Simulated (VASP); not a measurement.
# SnTe3 (Pm-3m) in VASP: notebook, part 2 of 2

VASP 6.6.1. Earlier steps stand in the parts before.

## 4. Single point, PBE

This run uses another cell than the first one, of 34.24 Å³/atom.

Input file INCAR:

```
ALGO = Normal
EDIFF = 1E-6
ENCUT = 500
GGA = PE
GGA_COMPAT = False
ISIF = 2
ISMEAR = 1
LASPH = True
LCHARG = True
LELF = True
LREAL = False
LVHAR = True
LWAVE = False
NBANDS = 24
NELM = 120
PREC = Accurate
SIGMA = 0.02
```

Input file KPOINTS:

```
k-points
0
Gamma
  3 3 3
```

Input file POSCAR:

```
SnTe3
1.0
    5.1547456768      0.0000000000      0.0000000000
    0.0000000000      5.1547456768      0.0000000000
    0.0000000000      0.0000000000      5.1547456768
Sn Te
1 3
Direct
    0.0000000000      0.0000000000      0.0000000000
    0.5000000000      0.0000000000      0.0000000000
    0.0000000000      0.0000000000      0.5000000000
    0.0000000000      0.5000000000      0.0000000000
```

Potentials or basis: VASP PAW PBE potentials, release 64 (Sn_d, Te).

On the command line:

```
cat potpaw_PBE.64/Sn_d/POTCAR potpaw_PBE.64/Te/POTCAR > POTCAR
mpirun -np 1 vasp_std > vasp.out
```

OUTCAR:

```text
EDIFF = 1E-6
   ENCUT = 500
   GGA = PE
   ISIF = 2
   ISMEAR = 1
   LASPH = True
   LREAL = False
   NELM = 120
   PREC = Accurate

 ion  position               nearest neighbor table
   1  0.000  0.000  0.000-   2 2.58   3 2.58   4 2.58   3 2.58   4 2.58   2 2.58
   2  0.500  0.000  0.000-   1 2.58   1 2.58   4 3.64   3 3.64   4 3.64   3 3.64   3 3.64   4 3.64
                             3 3.64   4 3.64
   3  0.000  0.000  0.500-   1 2.58   1 2.58   4 3.64   2 3.64   2 3.64   4 3.64   4 3.64   4 3.64
                             2 3.64   2 3.64
   4  0.000  0.500  0.000-   1 2.58   1 2.58   3 3.64   3 3.64   2 3.64   2 3.64   3 3.64   3 3.64
                             2 3.64   2 3.64

  LATTYP: Found a simple cubic cell.
 ALAT       =     5.1547456768

  Lattice vectors:

 A1 = (   5.1547456768,   0.0000000000,   0.0000000000)
 A2 = (   0.0000000000,   5.1547456768,   0.0000000000)
 A3 = (   0.0000000000,   0.0000000000,   5.1547456768)

Analysis of symmetry for initial positions (statically):
=====================================================================
 Subroutine PRICEL returns:
 Original cell was already a primitive cell.

 Routine SETGRP: Setting up the symmetry group for a
 simple cubic supercell.

 Subroutine GETGRP returns: Found 48 space group operations
 (whereof 48 operations were pure point group operations)
 out of a pool of 48 trial point group operations.

The static configuration has the point symmetry O_h .

Analysis of symmetry for dynamics (positions and initial velocities):
=====================================================================
 Subroutine PRICEL returns:
[... 105 lines left out ...]
   EMIN   =  10.00;   EMAX   =-10.00  energy-range for DOS
   EFERMI =   0.00;   METHOD = LEGACY
   ISMEAR =     1;   SIGMA  =   0.02  broadening in eV -4-tet -1-fermi 0-gaus
   EFERMI_NEDOS =   21; number of points for ismear=-14 and -15
   IALGO  =     38    algorithm
   IMIX   =      4    mixing-type and parameters
     AMIX     =   0.40;   BMIX     =  1.00
     AMIX_MAG =   1.60;   BMIX_MAG =  1.00
  volume/ion in A,a.u.               =      34.24       231.08
  Fermi-wavevector in a.u.,A,eV,Ry     =   1.008287  1.905386 13.832268  1.016643
  Thomas-Fermi vector in A             =   2.141145
   LORBIT       =      0    0 simple, 1 ext, 2 COOP (PROOUT), +10 PAW based schemes
   GGA     = PE    functional components
   LHFCALC =     F    Hartree Fock is set to
   AEXX    =    0.0000 exact exchange contribution
   IVDW    =     0    specifies the selected vdW correction
   LEPSILON=     F    determine dielectric tensor
   LRPA    =     F    only Hartree local field effects (RPA)
 non-spin polarized calculation
 Methfessel and Paxton  Order N= 1 SIGMA  =   0.02
  energy-cutoff  :      500.00
  volume of cell :      136.97
 maximum number of plane-waves:      3499
 NGX is ok and might be reduce to    40

 number of electron      31.9999988 magnetization

 Free energy of the ion-electron system (eV)
  ---------------------------------------------------
  ext. energy  EPLUGINS =         0.00000000
  ---------------------------------------------------
  free energy    TOTEN  =        -8.47620278 eV

  energy without entropy =       -8.47572307  energy(sigma->0) =       -8.47604288

 E-fermi :   5.7747     XC(G=0):  -8.6204

 val. band max:        5.2805345768   @ k =   0.3333   0.0000   0.0000
 cond. band min:       5.7840767241   @ k =   0.3333   0.3333   0.0000
 fundamental gap:      0.5035421473
 Fermi energy:         5.7747439864

 k-point     1 :       0.0000    0.0000    0.0000
  band No.  band energies     occupation
      1     -17.2050      2.00000
      2     -17.2050      2.00000
      3     -16.9977      2.00000
      4     -16.9977      2.00000
      5     -16.9977      2.00000
      6      -8.8582      2.00000
[... 97 lines left out ...]
     23      11.8669      0.00000
     24      11.8669      0.00000

------------------------ aborting loop because EDIFF is reached ----------------------------------------

  FORCE on cell =-STRESS in cart. coord.  units (eV):
  Direction    XX          YY          ZZ          XY          YZ          ZX
  --------------------------------------------------------------------------------------
  -------------------------------------------------------------------------------------
  Total       17.0679621     17.0679621     17.0679621      0.0000000     -0.0000000     -0.0000000
  in kB      199.6505559    199.6505559    199.6505559      0.0000000     -0.0000000     -0.0000000
  external PRESSURE =     199.6505559 kB  Pullay stress =       0.0000000 kB

 VOLUME and BASIS-vectors are now :
 -----------------------------------------------------------------------------
  energy-cutoff  :      500.00
  volume of cell :      136.97
      direct lattice vectors                 reciprocal lattice vectors
     5.154745677  0.000000000  0.000000000     0.193995992  0.000000000  0.000000000
     0.000000000  5.154745677  0.000000000     0.000000000  0.193995992  0.000000000
     0.000000000  0.000000000  5.154745677     0.000000000  0.000000000  0.193995992

 POSITION                                       TOTAL-FORCE (eV/Angst)
 -----------------------------------------------------------------------------------
      0.00000      0.00000      0.00000         0.000000      0.000000      0.000000
      2.57737      0.00000      0.00000         0.000000      0.000000      0.000000
      0.00000      0.00000      2.57737         0.000000      0.000000      0.000000
      0.00000      2.57737      0.00000         0.000000      0.000000      0.000000
 -----------------------------------------------------------------------------------
    total drift:                               -0.000000     -0.000000     -0.000000

  FREE ENERGIE OF THE ION-ELECTRON SYSTEM (eV)
  ---------------------------------------------------
  free  energy   TOTEN  =        -8.4762027797 eV

  energy  without entropy=       -8.4757230738  energy(sigma->0) =       -8.47604288
```

OSZICAR:

```text
N       E                     dE             d eps       ncg     rms          rms(c)
DAV:   1     0.246915577684E+03    0.24692E+03   -0.13093E+04   192   0.126E+03
DAV:   2     0.201619272550E+02   -0.22675E+03   -0.21175E+03   200   0.337E+02
DAV:   3    -0.739624362284E+01   -0.27558E+02   -0.25698E+02   240   0.109E+02
DAV:   4    -0.854932192841E+01   -0.11531E+01   -0.11489E+01   224   0.247E+01
DAV:   5    -0.859534783921E+01   -0.46026E-01   -0.46026E-01   288   0.479E+00    0.123E+01
DAV:   6    -0.851151099564E+01    0.83837E-01   -0.59867E-02   256   0.327E+00    0.768E+00
DAV:   7    -0.848699074068E+01    0.24520E-01   -0.21077E-01   256   0.321E+00    0.495E-01
DAV:   8    -0.848100030693E+01    0.59904E-02   -0.78839E-03   272   0.102E+00    0.451E-01
DAV:   9    -0.848070382047E+01    0.29649E-03   -0.12323E-01   224   0.192E+00    0.269E-01
DAV:  10    -0.847679750068E+01    0.39063E-02   -0.66486E-03   248   0.836E-01    0.178E-01
DAV:  11    -0.847770185018E+01   -0.90435E-03   -0.30954E-02   264   0.597E-01    0.333E-01
DAV:  12    -0.847728772233E+01    0.41413E-03   -0.45103E-02   224   0.703E-01    0.206E-01
DAV:  13    -0.847623491726E+01    0.10528E-02   -0.71138E-04   224   0.324E-01    0.704E-02
DAV:  14    -0.847619775862E+01    0.37159E-04   -0.15379E-04   208   0.850E-02    0.108E-02
DAV:  15    -0.847620328664E+01   -0.55280E-05   -0.14518E-05   248   0.308E-02    0.125E-02
DAV:  16    -0.847620852148E+01   -0.52348E-05   -0.83020E-06   208   0.298E-02    0.207E-02
DAV:  17    -0.847620320762E+01    0.53139E-05   -0.20798E-06   200   0.163E-02    0.632E-03
DAV:  18    -0.847620277972E+01    0.42790E-06   -0.83301E-07   144   0.775E-03
   1 F= -.84762028E+01 E0= -.84760429E+01  d E =-.479706E-03
```

Run time: 34 s. Hardware: 1 thread of Intel Xeon 8259CL, shared host; peak memory 0.24 GiB.

Results:

- Free energy: -8.4762 eV
- Pressure: 20.0 GPa
- Band gap on the k mesh: zero (bands 16 and 17 overlap by 1.07 eV)

Levels at points of the mesh, in eV from the Fermi level:
| k point | band 14 | band 15 | band 16 | band 17 | band 18 | band 19 | band 20 | band 21 |
| --- | --- | --- | --- | --- | --- | --- | --- | --- |
| (0.00, 0.00, 0.00) | -1.29 | -1.29 | -0.92 | -0.92 | -0.92 | 3.90 | 3.90 | 3.90 |

Caveat: the k points lie up to 0.41 Å⁻¹ apart, too coarse for converged energies and pressures of a metal; spin-orbit coupling is left out, which moves the levels of the heavy elements.

## 5. Overview

```tsv
cell	gap on the mesh (eV)	pressure (GPa)
a = 4.753 Å, 4 atoms	none	59.9
a = 4.909 Å, 4 atoms	none	39.9
a = 5.155 Å, 4 atoms	none	20.0
```

Alike in all rows: task single point; level PBE; potentials or basis VASP PAW PBE potentials, release 64 (Sn_d, Te); no spin polarisation; k mesh 3 × 3 × 3; cutoff (eV) 500; smearing methfessel-paxton 0.02 eV.

Caveats: all runs use coarse meshes; spin-orbit coupling is left out, which moves the levels of the heavy elements.

Total energies depend on the potentials used, so only differences within one code and one set of settings carry meaning.

The gap in the log of VASP goes by the Fermi energy; the results here count the filled bands.